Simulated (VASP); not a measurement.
# Mn (P6/mmm) in VASP: a series of runs

Runs on Mn. Level: LDA. Tasks: single point, relaxation of cell and atoms.

Everything below comes from runs of VASP 6.6.1. Logs are shortened: lines on timing, memory, paths and dates and some standing lists are left out, and cuts for length are marked.

## (1) The cell of the first run

It takes space group P6/mmm (No. 191, hexagonal). Conventional cell: a = 3.869 Å, b = 3.869 Å, c = 2.434 Å, α = 90.00°, β = 90.00°, γ = 120.00°. Mn (site symmetry 6/mmm) has 14 Mn at 2.43 to 2.54 Å within 3.2 Å. Within 3.0 Å of Mn (site symmetry -6m2) lie 11 Mn at 2.23 to 2.54 Å.

This isn't the form of Mn at room conditions, which is a 58-atom cubic cell.

## (2) Single point, LDA (10.52 Å³/atom)

INCAR

```
SYSTEM = Mn
ALGO = Normal ; EDIFF = 1E-7
ENCUT = 520 ; ISIF = 2
ISMEAR = -1 ; LASPH = .True.
LCHARG = .True. ; LELF = .True.
LREAL = .False. ; LVHAR = .True.
LWAVE = .False. ; NBANDS = 26
NELM = 80 ; PREC = Accurate
SIGMA = 0.1
```

KPOINTS

```
k-points
0
Gamma
  11 11 15
  0 0 0
```

POSCAR

```
Mn
1.0
    3.8685989584      0.0000000000      0.0000000000
   -1.9342994792      3.3503049750      0.0000000000
    0.0000000000      0.0000000000      2.4340688138
Mn
3
Direct
    1.0000000000      1.0000000000      0.0000000000
    0.3333333333      0.6666666667      0.5000000000
    0.6666666667      0.3333333333      0.5000000000
```

Potentials or basis: VASP PAW LDA potentials, release 64 (Mn_pv).

Launch:

```console
cat potpaw_LDA.64/Mn_pv/POTCAR > POTCAR
mpirun -np 1 vasp_std > vasp.out
```

OUTCAR:

```text
SYSTEM = Mn
   EDIFF = 1E-7
   ENCUT = 520
   ISIF = 2
   ISMEAR = -1
   LASPH = .True.
   LREAL = .False.
   NELM = 80
   PREC = Accurate

 ion  position               nearest neighbor table
   1  0.000  0.000  0.000-   2 2.54   3 2.54   2 2.54   3 2.54   2 2.54   2 2.54   3 2.54   3 2.54
                             3 2.54   3 2.54   2 2.54   2 2.54
   2  0.333  0.667  0.500-   3 2.23   3 2.23   3 2.23   1 2.54   1 2.54   1 2.54   1 2.54   1 2.54
                             1 2.54
   3  0.667  0.333  0.500-   2 2.23   2 2.23   2 2.23   1 2.54   1 2.54   1 2.54   1 2.54   1 2.54
                             1 2.54

  LATTYP: Found a hexagonal cell.
 ALAT       =     3.8685989584
 C/A-ratio  =     0.6291861317

  Lattice vectors:

 A1 = (   3.8685989584,   0.0000000000,   0.0000000000)
 A2 = (  -1.9342994792,   3.3503049750,   0.0000000000)
 A3 = (   0.0000000000,   0.0000000000,   2.4340688138)

Analysis of symmetry for initial positions (statically):
=====================================================================
 Subroutine PRICEL returns:
 Original cell was already a primitive cell.

 Routine SETGRP: Setting up the symmetry group for a
 hexagonal supercell.

 Subroutine GETGRP returns: Found 24 space group operations
 (whereof 24 operations were pure point group operations)
 out of a pool of 24 trial point group operations.

The static configuration has the point symmetry D_6h.

Analysis of symmetry for dynamics (positions and initial velocities):
=====================================================================
 Subroutine PRICEL returns:
 Original cell was already a primitive cell.

 Routine SETGRP: Setting up the symmetry group for a
 hexagonal supercell.

 Subroutine GETGRP returns: Found 24 space group operations
 (whereof 24 operations were pure point group operations)
 out of a pool of 24 trial point group operations.

The dynamic configuration has the point symmetry D_6h.

 Subroutine INISYM returns: Found 24 space group operations
 (whereof 24 operations are pure point group operations),
 and found     1 'primitive' translations

----------------------------------------------------------------------------------------

                                     Primitive cell

  volume of cell :      31.5479

  direct lattice vectors                    reciprocal lattice vectors
     3.868598958  0.000000000  0.000000000     0.258491514  0.149240145  0.000000000
    -1.934299479  3.350304975  0.000000000     0.000000000  0.298480290  0.000000000
     0.000000000  0.000000000  2.434068814     0.000000000  0.000000000  0.410834728

  length of vectors
     3.868598958  3.868598958  2.434068814     0.298480290  0.298480290  0.410834728

  position of ions in fractional coordinates (direct lattice)
     0.000000000  0.000000000  0.000000000
     0.333333333  0.666666667  0.500000000
     0.666666667  0.333333333  0.500000000

  ion indices of the primitive-cell ions
   primitive index   ion index
                 1           1
                 2           2
                 3           3

----------------------------------------------------------------------------------------

 KPOINTS: k-points

Automatic generation of k-mesh.
 Grid dimensions read from file:
 generate k-points for:   11   11   15

 Generating k-lattice:

  Cartesian coordinates                     Fractional coordinates (reciprocal lattice)
     0.023499229  0.013567286  0.000000000     0.090909091  0.000000000  0.000000000
     0.000000000  0.027134572  0.000000000     0.000000000  0.090909091  0.000000000
     0.000000000  0.000000000  0.027388982     0.000000000  0.000000000  0.066666667

  Length of vectors
     0.027134572  0.027134572  0.027388982

  Shift w.r.t. Gamma in fractional coordinates (k-lattice)
     0.000000000  0.000000000  0.000000000

 Subroutine IBZKPT returns following result:
 ===========================================

 Found    128 irreducible k-points:

 Following reciprocal coordinates:
            Coordinates               Weight
  0.000000  0.000000  0.000000      1.000000
  0.090909  0.000000  0.000000      6.000000
  0.181818  0.000000  0.000000      6.000000
  0.272727  0.000000  0.000000      6.000000
  0.363636  0.000000  0.000000      6.000000
  0.454545  0.000000  0.000000      6.000000
[... 16 lines left out ...]
  0.090909  0.090909  0.066667     12.000000
  0.181818  0.090909  0.066667     24.000000
 [... further k-points ...]
   k-points           NKPTS =    128   k-points in BZ     NKDIM =    128   number of bands    NBANDS=     26
   number of dos      NEDOS =    301   number of ions     NIONS =      3
   total plane-waves  NPLWV =  16200
   dimension x,y,z NGX =    30 NGY =   30 NGZ =   18
   dimension x,y,z NGXF=    60 NGYF=   60 NGZF=   36
   ions per type =               3
   NGX,Y,Z   is equivalent  to a cutoff of  12.89, 12.89, 12.29 a.u.
   NGXF,Y,Z  is equivalent  to a cutoff of  25.78, 25.78, 24.59 a.u.
 SYSTEM =  Mn
   PREC   = accura    normal or accurate (medium, high low for compatibility)
   ISTART =      0    job   : 0-new  1-cont  2-samecut
   ICHARG =      2    charge: 1-file 2-atom 10-const
   ISPIN  =      1    spin polarized calculation?
   LNONCOLLINEAR =      F non collinear calculations
   LSORBIT =      F    spin-orbit coupling
   LASPH  =      T    aspherical Exc in radial PAW
   ENCUT  =  520.0 eV  38.22 Ry    6.18 a.u.   7.19  7.19  4.53*2*pi/ulx,y,z
   NELM   =     80;   NELMIN=  2; NELMDL= -5     # of ELM steps
   EDIFF  = 0.1E-06   stopping-criterion for ELM
   LREAL  =      F    real-space projection
   EDIFFG = 0.1E-05   stopping-criterion for IOM
   NSW    =      0    number of steps for IOM
   IBRION =     -1    ionic relax: 0-MD 1-quasi-New 2-CG
   NFREE  =      0    steps in history (QN), initial steepest desc. (CG)
   ISIF   =      2    stress and relaxation
   ISYM   =      2    0-nonsym 1-usesym 2-fastsym
   POTIM  = 0.5000    time-step for ionic-motion
   TEBEG  =    0.0;   TEEND  =   0.0 temperature during run
   PSTRESS=    0.0 pullay stress
   NELECT =      39.0000    total number of electrons
   NUPDOWN=      -1.0000    fix difference up-down
   EMIN   =  10.00;   EMAX   =-10.00  energy-range for DOS
   EFERMI =   0.00;   METHOD = LEGACY
   ISMEAR =    -1;   SIGMA  =   0.10  broadening in eV -4-tet -1-fermi 0-gaus
   EFERMI_NEDOS =   21; number of points for ismear=-14 and -15
   IALGO  =     38    algorithm
   IMIX   =      4    mixing-type and parameters
     AMIX     =   0.40;   BMIX     =  1.00
     AMIX_MAG =   1.60;   BMIX_MAG =  1.00
  volume/ion in A,a.u.               =      10.52        70.97
  Fermi-wavevector in a.u.,A,eV,Ry     =   1.757004  3.320256 42.002039  3.087063
  Thomas-Fermi vector in A             =   2.826443
   LORBIT       =      0    0 simple, 1 ext, 2 COOP (PROOUT), +10 PAW based schemes
   GGA     = CA    functional components
   LHFCALC =     F    Hartree Fock is set to
   AEXX    =    0.0000 exact exchange contribution
   IVDW    =     0    specifies the selected vdW correction
   LEPSILON=     F    determine dielectric tensor
   LRPA    =     F    only Hartree local field effects (RPA)
 non-spin polarized calculation
  energy-cutoff  :      520.00
  volume of cell :       31.55
 maximum number of plane-waves:       875
 NGX is ok and might be reduce to    30
   NGX = 15   NGY = 15   NGZ =  9

 number of electron      39.0000078 magnetization

 Free energy of the ion-electron system (eV)
  ---------------------------------------------------
  ext. energy  EPLUGINS =         0.00000000
  ---------------------------------------------------
  free energy    TOTEN  =       -30.33034113 eV

  energy without entropy =      -30.22453306  energy(sigma->0) =      -30.27743709

 E-fermi :  10.5517     XC(G=0): -14.4876

 val. band max:       10.5516984805   @ k =   0.4545   0.0909   0.0667
 cond. band min:      10.5593967765   @ k =   0.1818   0.0909   0.0667
 fundamental gap:      0.0076982959
 Fermi energy:        10.5517275333

 k-point     1 :       0.0000    0.0000    0.0000
  band No.  band energies     occupation
      1     -37.3220      2.00000
      2     -37.3220      2.00000
      3     -36.9639      2.00000
      4     -36.9639      2.00000
      5     -36.8292      2.00000
      6     -36.6195      2.00000
[... 18 lines left out ...]
     25      12.5457      0.00000
     26      19.5779      0.00000

 k-point     2 :       0.0909    0.0000    0.0000
  band No.  band energies     occupation
      1     -37.3409      2.00000
      2     -37.3255      2.00000
      3     -36.9407      2.00000
      4     -36.9361      2.00000
      5     -36.8240      2.00000
      6     -36.6223      2.00000
[... 18 lines left out ...]
     25      12.5295      0.00000
     26      17.8738      0.00000

 k-point     3 :       0.1818    0.0000    0.0000
  band No.  band energies     occupation
      1     -37.3836      2.00000
      2     -37.3232      2.00000
      3     -36.8853      2.00000
      4     -36.8692      2.00000
      5     -36.8091      2.00000
      6     -36.6306      2.00000
[... 18 lines left out ...]
     25      12.4802      0.00000
     26      16.1681      0.00000

 k-point     4 :       0.2727    0.0000    0.0000
  band No.  band energies     occupation
      1     -37.4292      2.00000
      2     -37.2967      2.00000
      3     -36.8193      2.00000
      4     -36.7926      2.00000
      5     -36.7863      2.00000
      6     -36.6864      2.00000
[... 18 lines left out ...]
     25      12.3956      0.00000
     26      14.6692      0.00000
[... 496 lines left out ...]
      1     -37.4774      2.00000
      2     -37.1748      2.00000
      3     -36.9184      2.00000
      4     -36.7565      2.00000
      5     -36.7166      2.00000
      6     -36.7074      2.00000
[... 18 lines left out ...]
     25      12.5369      0.00000
     26      12.7137      0.00000

 k-point    23 :       0.0909    0.0909    0.0667
  band No.  band energies     occupation
      1     -37.3639      2.00000
      2     -37.3250      2.00000
      3     -36.8944      2.00000
      4     -36.8932      2.00000
      5     -36.8289      2.00000
      6     -36.6478      2.00000
[... 18 lines left out ...]
     25      12.4647      0.00000
     26      16.9107      0.00000

 k-point    24 :       0.1818    0.0909    0.0667
  band No.  band energies     occupation
      1     -37.4008      2.00000
      2     -37.3144      2.00000
      3     -36.8439      2.00000
      4     -36.8326      2.00000
      5     -36.7944      2.00000
      6     -36.6683      2.00000
[... 18 lines left out ...]
     25      12.4074      0.00000
     26      15.3930      0.00000

 [... further k-points ...]
[... 5 lines left out ...]
  --------------------------------------------------------------------------------------
  -------------------------------------------------------------------------------------
  Total       -2.2444289     -2.2444289     -2.1334025      0.0000000     -0.0000000     -0.0000000
  in kB     -113.9844271   -113.9844271   -108.3459010      0.0000000     -0.0000000     -0.0000000
  external PRESSURE =    -112.1049184 kB  Pullay stress =       0.0000000 kB

 VOLUME and BASIS-vectors are now :
 -----------------------------------------------------------------------------
  energy-cutoff  :      520.00
  volume of cell :       31.55
      direct lattice vectors                 reciprocal lattice vectors
     3.868598958  0.000000000  0.000000000     0.258491514  0.149240145  0.000000000
    -1.934299479  3.350304975  0.000000000     0.000000000  0.298480290  0.000000000
     0.000000000  0.000000000  2.434068814     0.000000000  0.000000000  0.410834728

 POSITION                                       TOTAL-FORCE (eV/Angst)
 -----------------------------------------------------------------------------------
      0.00000      0.00000      0.00000         0.000000      0.000000      0.000000
     -0.00000      2.23354      1.21703         0.000000     -0.000000     -0.000000
      1.93430      1.11677      1.21703        -0.000000      0.000000      0.000000
 -----------------------------------------------------------------------------------
    total drift:                               -0.000000      0.000000      0.000000

  FREE ENERGIE OF THE ION-ELECTRON SYSTEM (eV)
  ---------------------------------------------------
  free  energy   TOTEN  =       -30.3303411297 eV

  energy  without entropy=      -30.2245330569  energy(sigma->0) =      -30.27743709
```

Wall time 48 s (1 thread of Intel Xeon 6975P-C (Granite Rapids), shared host); peak memory 0.19 GiB.

What came out:

```
Free energy            : -30.3303 eV
Pressure               : -11.2 GPa
Band gap on the k mesh : zero (an odd number of electrons rules out a gap without spin polarisation)
```

Caveat: the cell stands under tension; the run has no spin polarisation. Spin polarisation is off, so any magnetic state and its effect on volume and gap are missing.

## (3) Single point, LDA (10.92 Å³/atom)

This run uses another cell than the first one, of 10.92 Å³/atom.

INCAR

```
ALGO = Normal
EDIFF = 1E-7
ENCUT = 520
GGA = CA
ISIF = 2
ISMEAR = -1
LASPH = T
LCHARG = T
LELF = T
LREAL = F
LVHAR = T
LWAVE = F
NBANDS = 26
NELM = 60
PREC = Accurate
SIGMA = 0.1
```

KPOINTS

```
k-points
0
Gamma
  11 11 15
```

POSCAR

```
Mn
1.0
    3.9175737646      0.0000000000      0.0000000000
   -1.9587868823      3.3927184013      0.0000000000
    0.0000000000      0.0000000000      2.4648830827
Mn
3
Direct
    1.0000000000      1.0000000000      0.0000000000
    0.3333333333      0.6666666667      0.5000000000
    0.6666666667      0.3333333333      0.5000000000
```

Potentials or basis: VASP PAW LDA potentials, release 64 (Mn_pv).

Launch:

```console
cat potpaw_LDA.64/Mn_pv/POTCAR > POTCAR
mpirun -np 1 vasp_std > vasp.out
```

Run time: 49 s. Hardware: 1 thread of Intel Xeon 6975P-C (Granite Rapids), shared host; peak memory 0.18 GiB.

The run converged. Its results:

```yaml
Free_energy: -30.2087 eV
Pressure: -20.7 GPa
Band_gap_on_the_k_mesh: zero (an odd number of electrons rules out a gap without spin polarisation)
```

Stress tensor (GPa, compression positive):
```
-21.14   0.00   0.00
  0.00 -21.14   0.00
  0.00   0.00 -19.76
```

Levels at points of the mesh, in eV from the Fermi level:
```csv
k point,band 17,band 18,band 19,band 20,band 21,band 22
"(0.00, 0.00, 0.00)",-1.10,-0.54,-0.54,-0.13,-0.13,-0.03
```

Caveat: the cell stands under tension; the run has no spin polarisation. Spin polarisation is off, so any magnetic state and its effect on volume and gap are missing.

## (4) Single point, LDA (11.32 Å³/atom)

This run uses another cell than the first one, of 11.32 Å³/atom.

INCAR

```
PREC = Accurate ; ENCUT = 520
EDIFF = 1E-7 ; ISMEAR = -1
SIGMA = 0.1 ; LREAL = F
LASPH = T ; NELM = 80
ALGO = Normal ; ISIF = 2
LWAVE = F ; LCHARG = F
GGA = CA ; NBANDS = 26
```

KPOINTS

```
Automatic mesh
0
Gamma
  11 11 15
```

POSCAR

```
Mn
1.0
    3.9653537633      0.0000000000      0.0000000000
   -1.9826768816      3.4340970941      0.0000000000
    0.0000000000      0.0000000000      2.4949455953
Mn
3
Direct
    1.0000000000      1.0000000000      0.0000000000
    0.3333333333      0.6666666667      0.5000000000
    0.6666666667      0.3333333333      0.5000000000
```

Launch:

```console
cat potpaw_LDA.64/Mn_pv/POTCAR > POTCAR
mpirun -np 1 vasp_std > vasp.out
```

It took 51 s on 1 thread of Intel Xeon 6975P-C (Granite Rapids), shared host; peak memory 0.19 GiB.

The run converged. Its results:

```yaml
Free_energy: -30.0230 eV
Pressure: -28.2 GPa
Band_gap_on_the_k_mesh: zero (an odd number of electrons rules out a gap without spin polarisation)
```

Stress tensor (GPa, compression positive):
```
-28.94   0.00   0.00
  0.00 -28.94   0.00
  0.00   0.00 -26.87
```

Levels at points of the mesh, in eV from the Fermi level:
| k point | band 16 | band 17 | band 18 | band 19 | band 20 | band 21 | band 22 | band 23 |
| --- | --- | --- | --- | --- | --- | --- | --- | --- |
| (0.00, 0.00, 0.00) | -1.59 | -1.04 | -0.51 | -0.51 | -0.12 | -0.12 | -0.02 | -0.02 |

Caveat: the cell stands under tension; the run has no spin polarisation. Spin polarisation is off, so any magnetic state and its effect on volume and gap are missing.

[end of part 1 of 2]
